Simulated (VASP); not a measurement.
# Cu2Ni (Fm-3m) in VASP: single point with PBEsol

Aim: the single point of Cu2Ni with PBEsol.

All numbers are computed with VASP 6.6.1; they aren't measurements. Logs are shortened: lines on timing, memory, paths and dates and some standing lists are left out, and cuts for length are marked.

## Step 1: The cell of the first run

It takes space group Fm-3m (No. 225, cubic). The conventional cell has a = 5.231 Å, b = 5.231 Å, c = 5.231 Å, α = 90.00°, β = 90.00°, γ = 90.00°. Within 3.0 Å of Ni (site symmetry m-3m) lie 8 Cu at 2.27 Å. Cu (site symmetry -43m) has 4 Ni at 2.27 Å and 6 Cu at 2.62 Å within 3.0 Å.

## Step 2: Single point, PBEsol

POSCAR reads:

```
Cu2Ni
1.0
    0.0000000000      2.6155270000      2.6155270000
    2.6155270000      0.0000000000      2.6155270000
    2.6155270000      2.6155270000      0.0000000000
Ni Cu
1 2
Direct
    0.0000000000      0.0000000000      0.0000000000
    0.2500000000      0.2500000000      0.2500000000
    0.7500000000      0.7500000000      0.7500000000
```

INCAR.step1 reads:

```
SYSTEM = Cu2Ni
PREC = Accurate
ENCUT = 520
EDIFF = 1E-6
ISMEAR = -1
SIGMA = 0.1
LREAL = .False.
LASPH = .True.
NELM = 120
ALGO = Normal
ISIF = 2
LWAVE = .False.
LCHARG = .True.
LMAXMIX = 4
GGA = PS
NBANDS = 23
GGA_COMPAT = .False.
NEDOS = 2001
LORBIT = 11
```

KPOINTS.step1 reads:

```
Automatic mesh
0
Gamma
  11 11 11
  0 0 0
```

INCAR.step2 reads:

```
SYSTEM = Cu2Ni
PREC = Accurate
ENCUT = 520
EDIFF = 1E-6
ISMEAR = -5
SIGMA = 0.1
LREAL = .False.
LASPH = .True.
NELM = 120
ALGO = Normal
ISIF = 2
LWAVE = .False.
LCHARG = .False.
LMAXMIX = 4
GGA = PS
LORBIT = 11
NBANDS = 23
NEDOS = 2001
ICHARG = 11
GGA_COMPAT = .False.
```

KPOINTS.step2 reads:

```
Automatic mesh
0
Gamma
  17 17 17
  0 0 0
```

Potentials or basis: VASP PAW PBE potentials, release 64 (Ni, Cu).

The run is started by

```console
cat potpaw_PBE.64/Ni/POTCAR potpaw_PBE.64/Cu/POTCAR > POTCAR
cp INCAR.step1 INCAR
cp KPOINTS.step1 KPOINTS
mpirun -np 1 vasp_std > vasp.out
cp INCAR.step2 INCAR
cp KPOINTS.step2 KPOINTS
mpirun -np 1 vasp_std > vasp.out
```

OUTCAR:

```text
SYSTEM = Cu2Ni
   PREC = Accurate
   ENCUT = 520
   EDIFF = 1E-6
   ISMEAR = -5
   LREAL = .False.
   LASPH = .True.
   NELM = 120
   ISIF = 2
   GGA = PS
   LORBIT = 11
   ICHARG = 11

 ion  position               nearest neighbor table
   1  0.000  0.000  0.000-   3 2.27   3 2.27   3 2.27   2 2.27   3 2.27   2 2.27   2 2.27   2 2.27

   2  0.250  0.250  0.250-   1 2.27   1 2.27   1 2.27   1 2.27   3 2.62   3 2.62   3 2.62   3 2.62
                             3 2.62   3 2.62
   3  0.750  0.750  0.750-   1 2.27   1 2.27   1 2.27   1 2.27   2 2.62   2 2.62   2 2.62   2 2.62
                             2 2.62   2 2.62

  LATTYP: Found a face centered cubic cell.
 ALAT       =     5.2310540000

  Lattice vectors:

 A1 = (   0.0000000000,   2.6155270000,   2.6155270000)
 A2 = (   2.6155270000,   0.0000000000,   2.6155270000)
 A3 = (   2.6155270000,   2.6155270000,   0.0000000000)

Analysis of symmetry for initial positions (statically):
=====================================================================
 Subroutine PRICEL returns:
 Original cell was already a primitive cell.

 Routine SETGRP: Setting up the symmetry group for a
 face centered cubic supercell.

 Subroutine GETGRP returns: Found 48 space group operations
 (whereof 48 operations were pure point group operations)
 out of a pool of 48 trial point group operations.

The static configuration has the point symmetry O_h .

Analysis of symmetry for dynamics (positions and initial velocities):
=====================================================================
 Subroutine PRICEL returns:
 Original cell was already a primitive cell.

 Routine SETGRP: Setting up the symmetry group for a
 face centered cubic supercell.

 Subroutine GETGRP returns: Found 48 space group operations
 (whereof 48 operations were pure point group operations)
 out of a pool of 48 trial point group operations.

The dynamic configuration has the point symmetry O_h .

 Subroutine INISYM returns: Found 48 space group operations
 (whereof 48 operations are pure point group operations),
 and found     1 'primitive' translations

----------------------------------------------------------------------------------------

                                     Primitive cell

  volume of cell :      35.7855

  direct lattice vectors                    reciprocal lattice vectors
     0.000000000  2.615527000  2.615527000    -0.191166063  0.191166063  0.191166063
     2.615527000  0.000000000  2.615527000     0.191166063 -0.191166063  0.191166063
     2.615527000  2.615527000  0.000000000     0.191166063  0.191166063 -0.191166063

  length of vectors
     3.698913756  3.698913756  3.698913756     0.331109334  0.331109334  0.331109334

  position of ions in fractional coordinates (direct lattice)
     0.000000000  0.000000000  0.000000000
     0.250000000  0.250000000  0.250000000
     0.750000000  0.750000000  0.750000000

  ion indices of the primitive-cell ions
   primitive index   ion index
                 1           1
                 2           2
                 3           3

----------------------------------------------------------------------------------------

 KPOINTS: Automatic mesh

Automatic generation of k-mesh.
 Grid dimensions read from file:
 generate k-points for:   17   17   17

 Generating k-lattice:

  Cartesian coordinates                     Fractional coordinates (reciprocal lattice)
    -0.011245063  0.011245063  0.011245063     0.058823529  0.000000000  0.000000000
     0.011245063 -0.011245063  0.011245063     0.000000000  0.058823529  0.000000000
     0.011245063  0.011245063 -0.011245063     0.000000000  0.000000000  0.058823529

  Length of vectors
     0.019477020  0.019477020  0.019477020

  Shift w.r.t. Gamma in fractional coordinates (k-lattice)
     0.000000000  0.000000000  0.000000000

 TETIRR: Found    693 inequivalent tetrahedra from    29478

 Subroutine IBZKPT returns following result:
 ===========================================

 Found    165 irreducible k-points:

 Following reciprocal coordinates:
            Coordinates               Weight
  0.000000  0.000000  0.000000      1.000000
  0.058824  0.000000  0.000000      8.000000
  0.117647  0.000000  0.000000      8.000000
  0.176471  0.000000  0.000000      8.000000
  0.235294  0.000000  0.000000      8.000000
  0.294118  0.000000  0.000000      8.000000
[... 16 lines left out ...]
 -0.176471  0.058824  0.000000     24.000000
 -0.117647  0.058824  0.000000     24.000000
 [... further k-points ...]
   k-points           NKPTS =    165   k-points in BZ     NKDIM =    165   number of bands    NBANDS=     23
   number of dos      NEDOS =   2001   number of ions     NIONS =      3
   total plane-waves  NPLWV =  21952
   dimension x,y,z NGX =    28 NGY =   28 NGZ =   28
   dimension x,y,z NGXF=    56 NGYF=   56 NGZF=   56
   ions per type =               1   2
   NGX,Y,Z   is equivalent  to a cutoff of  12.58, 12.58, 12.58 a.u.
   NGXF,Y,Z  is equivalent  to a cutoff of  25.17, 25.17, 25.17 a.u.
 SYSTEM =  Cu2Ni
   PREC   = accura    normal or accurate (medium, high low for compatibility)
   ISTART =      0    job   : 0-new  1-cont  2-samecut
   ICHARG =     11    charge: 1-file 2-atom 10-const
   ISPIN  =      1    spin polarized calculation?
   LNONCOLLINEAR =      F non collinear calculations
   LSORBIT =      F    spin-orbit coupling
   LASPH  =      T    aspherical Exc in radial PAW
   ENCUT  =  520.0 eV  38.22 Ry    6.18 a.u.   6.88  6.88  6.88*2*pi/ulx,y,z
   NELM   =    120;   NELMIN=  2; NELMDL=  0     # of ELM steps
   EDIFF  = 0.1E-05   stopping-criterion for ELM
   LREAL  =      F    real-space projection
   EDIFFG = 0.1E-04   stopping-criterion for IOM
   NSW    =      0    number of steps for IOM
   IBRION =     -1    ionic relax: 0-MD 1-quasi-New 2-CG
   NFREE  =      0    steps in history (QN), initial steepest desc. (CG)
   ISIF   =      2    stress and relaxation
   ISYM   =      2    0-nonsym 1-usesym 2-fastsym
   POTIM  = 0.5000    time-step for ionic-motion
   TEBEG  =    0.0;   TEEND  =   0.0 temperature during run
   PSTRESS=    0.0 pullay stress
   NELECT =      32.0000    total number of electrons
   NUPDOWN=      -1.0000    fix difference up-down
   EMIN   =  10.00;   EMAX   =-10.00  energy-range for DOS
   EFERMI =   0.00;   METHOD = LEGACY
   ISMEAR =    -5;   SIGMA  =   0.10  broadening in eV -4-tet -1-fermi 0-gaus
   EFERMI_NEDOS =   21; number of points for ismear=-14 and -15
   IALGO  =     38    algorithm
   IMIX   =      4    mixing-type and parameters
     AMIX     =   0.40;   BMIX     =  1.00
     AMIX_MAG =   1.60;   BMIX_MAG =  1.00
  volume/ion in A,a.u.               =      11.93        80.50
  Fermi-wavevector in a.u.,A,eV,Ry     =   1.577208  2.980491 33.845647  2.487585
  Thomas-Fermi vector in A             =   2.677925
   LORBIT       =     11    0 simple, 1 ext, 2 COOP (PROOUT), +10 PAW based schemes
   GGA     = PS    functional components
   LHFCALC =     F    Hartree Fock is set to
   AEXX    =    0.0000 exact exchange contribution
   IVDW    =     0    specifies the selected vdW correction
   LEPSILON=     F    determine dielectric tensor
   LRPA    =     F    only Hartree local field effects (RPA)
 non-spin polarized calculation
 Fermi weights with tetrahedron method with Bloechl corrections
  energy-cutoff  :      520.00
  volume of cell :       35.79
 maximum number of plane-waves:       978

 number of electron      32.0000017 magnetization

 Free energy of the ion-electron system (eV)
  ---------------------------------------------------
  ext. energy  EPLUGINS =         0.00000000
  ---------------------------------------------------
  free energy    TOTEN  =       -13.12171204 eV

  energy without entropy =      -13.12171204  energy(sigma->0) =      -13.12171204

 E-fermi :   7.3834     XC(G=0): -12.6924

 val. band max:        7.3970879714   @ k =  -0.4118   0.4118   0.0000
 cond. band min:       7.3419962615   @ k =  -0.3529   0.3529   0.1176
 fundamental gap:     -0.0550917099
 Fermi energy:         7.3834369867

 k-point     1 :       0.0000    0.0000    0.0000
  band No.  band energies     occupation
      1      -1.5048      2.00000
      2       2.8949      2.00000
      3       2.8949      2.00000
      4       3.4995      2.00000
      5       3.4995      2.00000
      6       3.4995      2.00000
[... 15 lines left out ...]
     22      17.7442      0.00000
     23      19.5811      0.00000

 k-point     2 :       0.0588    0.0000    0.0000
  band No.  band energies     occupation
      1      -1.4448      2.00000
      2       2.9108      2.00000
      3       2.9108      2.00000
      4       3.4827      2.00000
      5       3.5104      2.00000
      6       3.5104      2.00000
[... 15 lines left out ...]
     22      18.1020      0.00000
     23      19.5928      0.00000

 k-point     3 :       0.1176    0.0000    0.0000
  band No.  band energies     occupation
      1      -1.2659      2.00000
      2       2.9582      2.00000
      3       2.9582      2.00000
      4       3.4418      2.00000
      5       3.5415      2.00000
      6       3.5415      2.00000
[... 15 lines left out ...]
     22      18.3596      0.00000
     23      19.4567      0.00000
[... 495 lines left out ...]
 k-point    23 :      -0.1765    0.0588    0.0000
  band No.  band energies     occupation
      1      -0.7977      2.00000
      2       3.0752      2.00000
      3       3.0840      2.00000
      4       3.3601      2.00000
      5       3.6218      2.00000
      6       3.6226      2.00000
[... 15 lines left out ...]
     22      18.5402      0.00000
     23      19.6575      0.00000

 k-point    24 :      -0.1176    0.0588    0.0000
  band No.  band energies     occupation
      1      -1.1279      2.00000
      2       2.9928      2.00000
      3       2.9945      2.00000
      4       3.4077      2.00000
      5       3.5673      2.00000
      6       3.5696      2.00000
[... 15 lines left out ...]
     22      18.7881      0.00000
     23      19.1650      0.00000

 [... further k-points ...]
[... 5 lines left out ...]
  --------------------------------------------------------------------------------------
  -------------------------------------------------------------------------------------
  Total        3.3939079      3.3939079      3.3939079     -0.0000000      0.0000000      0.0000000
  in kB      151.9508104    151.9508104    151.9508104     -0.0000000      0.0000000      0.0000000
  external PRESSURE =     151.9508104 kB  Pullay stress =       0.0000000 kB

 VOLUME and BASIS-vectors are now :
 -----------------------------------------------------------------------------
  energy-cutoff  :      520.00
  volume of cell :       35.79
      direct lattice vectors                 reciprocal lattice vectors
     0.000000000  2.615527000  2.615527000    -0.191166063  0.191166063  0.191166063
     2.615527000  0.000000000  2.615527000     0.191166063 -0.191166063  0.191166063
     2.615527000  2.615527000  0.000000000     0.191166063  0.191166063 -0.191166063

 POSITION                                       TOTAL-FORCE (eV/Angst)
 -----------------------------------------------------------------------------------
      0.00000      0.00000      0.00000         0.000000     -0.000000     -0.000000
      1.30776      1.30776      1.30776        -0.000000     -0.000000      0.000000
      3.92329      3.92329      3.92329         0.000000      0.000000     -0.000000
 -----------------------------------------------------------------------------------
    total drift:                                0.000000      0.000000      0.000000

  FREE ENERGIE OF THE ION-ELECTRON SYSTEM (eV)
  ---------------------------------------------------
  free  energy   TOTEN  =       -13.1217120436 eV

  energy  without entropy=      -13.1217120436  energy(sigma->0) =      -13.12171204

 total charge

# of ion       s       p       d       tot
------------------------------------------
    1        0.565   0.537   8.516   9.618
    2        0.530   0.409   9.170  10.110
    3        0.530   0.409   9.170  10.110
--------------------------------------------------
tot          1.626   1.355  26.856  29.837
```

It took 3 min on 1 thread of Intel Xeon 8481C, shared host; peak memory 0.25 GiB.

Results:

```yaml
Valence_electrons_inside_the_program's_atomic_spheres: Ni 9.62; Cu 10.11
```

Caveat: the PAW data sets were made with another functional, which shifts forces and pressure a little. Spin polarisation is off, so any magnetic state and its effect on volume and gap are missing.
